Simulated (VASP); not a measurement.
## Li8Nb8O25 (a cell with a defect): single point with PBE

Li8Nb8O25 (a cell with a defect):

```
CELL_PARAMETERS angstrom
2.59495 1.49820 4.67222
-5.18990 2.99639 9.34445
0.00000 -5.99278 9.34445
ATOMIC_POSITIONS crystal
Li 0.77807 0.32109 0.35131
Li 0.20498 0.11751 0.11157
Li 0.70263 0.35748 0.87108
Li 0.21461 0.10726 0.60920
Li 0.74112 0.85848 0.36388
Li 0.23336 0.60543 0.11253
Li 0.72108 0.85716 0.85558
Li 0.18184 0.62221 0.62219
Nb 0.95996 0.49560 0.51116
Nb 0.50184 0.24671 0.25172
Nb 0.99888 0.49901 0.00068
Nb 0.48671 0.25259 0.74699
Nb 0.00112 0.99231 0.50510
Nb 0.52623 0.77451 0.22911
Nb 0.01514 0.00646 0.99067
Nb 0.48853 0.74857 0.75496
O 0.25729 0.32580 0.44583
O 0.64352 0.44181 0.14519
O 0.88691 0.13565 0.32465
O 0.38527 0.07056 0.39175
O 0.78254 0.19306 0.07166
O 0.15587 0.38680 0.18812
O 0.27002 0.32201 0.94235
O 0.59460 0.45265 0.64140
O 0.88101 0.14229 0.82059
O 0.38865 0.06855 0.88744
O 0.77049 0.19229 0.57369
O 0.12561 0.38419 0.69390
O 0.28183 0.81807 0.44627
O 0.63446 0.95252 0.13856
O 0.90595 0.65041 0.31924
O 0.30844 0.60006 0.40681
O 0.78164 0.70439 0.06184
O 0.15232 0.89379 0.18923
O 0.26955 0.82187 0.94676
O 0.63954 0.94074 0.64095
O 0.87728 0.64022 0.82515
O 0.38574 0.56813 0.89189
O 0.76711 0.68939 0.57893
O 0.13337 0.88933 0.69658
O 0.61550 0.52402 0.35060
```

- Program: VASP 6.6.1
- Task: single point
- Functional: PBE
- Potentials or basis: VASP PAW PBE potentials, release 64 (Li_sv, Nb_sv, O)
- Cutoff: 520 eV
- k mesh: 1 × 1 × 1, shifted
- Occupations: gaussian, width 0.01 eV
- Spin: collinear spin
- Fixed moment: 1 μB
- Dipole correction: no
- Charge: 1
- Further INCAR settings: LREAL = Auto; ALGO = Normal; EDIFF = 1e-06; NBANDS = 169; NELECT = 277.0

```
Largest force                                         : 0.486 eV/Å
Net moment                                            : 1.00 μB per cell
Site moments                                          : Li -0.00, +0.00 (each value once); Nb -0.01, -0.00, +0.00 (each value once); O +0.00, +0.02, +0.01, -0.00, +0.08, +0.29, +0.41 (each value once) μB
Valence electrons inside the program's atomic spheres : Li 2.08, 2.06, 2.05 (each value once); Nb 10.47, 10.42, 10.41, 10.43, 10.44, 10.39 (each value once); O 5.05, 5.06, 5.07, 5.08, 5.04, 4.99, 4.93 (each value once)
```

Forces on the atoms (eV/Å):
```
Li  -0.001  0.001  0.009
Li   0.002  0.000  0.000
Li   0.008  0.001 -0.011
Li   0.004  0.004  0.001
Li   0.001 -0.003 -0.005
Li  -0.005 -0.007 -0.002
Li  -0.004  0.000 -0.008
Li   0.002  0.011 -0.014
Nb   0.000  0.011  0.062
Nb   0.003 -0.009  0.044
Nb   0.008 -0.009  0.028
Nb  -0.004 -0.023  0.043
Nb  -0.009  0.001  0.016
Nb   0.004  0.002  0.043
Nb   0.014  0.010  0.016
Nb  -0.009  0.026  0.050
O    0.001  0.015 -0.013
O    0.008 -0.010 -0.018
O    0.003 -0.008 -0.017
O   -0.011 -0.009 -0.009
O    0.002 -0.012  0.004
O   -0.006  0.018 -0.013
O   -0.017  0.000  0.001
O    0.004  0.012 -0.003
O    0.000 -0.006 -0.013
O   -0.014 -0.012 -0.021
O    0.032  0.013 -0.014
O   -0.014  0.015 -0.017
O    0.006  0.012 -0.008
O    0.014  0.006  0.000
O   -0.002 -0.007  0.001
O   -0.414 -0.235 -0.100
O    0.008 -0.001 -0.010
O   -0.024  0.014 -0.019
O   -0.003  0.016 -0.018
O    0.015 -0.005 -0.016
O   -0.021 -0.014 -0.018
O   -0.009 -0.009 -0.012
O    0.000 -0.017 -0.005
O    0.017  0.009  0.003
O    0.412  0.200  0.064
```

Wall time 9.3 min on 1 thread of Intel(R) Xeon(R) Platinum 8259CL CPU @ 2.50GHz (Skylake/Cascade Lake), on a shared host, peak memory 0.89 GiB.

Caveat: the k points lie up to 1.14 Å⁻¹ apart, too coarse for converged energies, forces and pressures; the cell carries a net charge on a neutralising background, which shifts energy and pressure; the total moment is fixed, so each spin has its own Fermi level and the state may be an excited one.
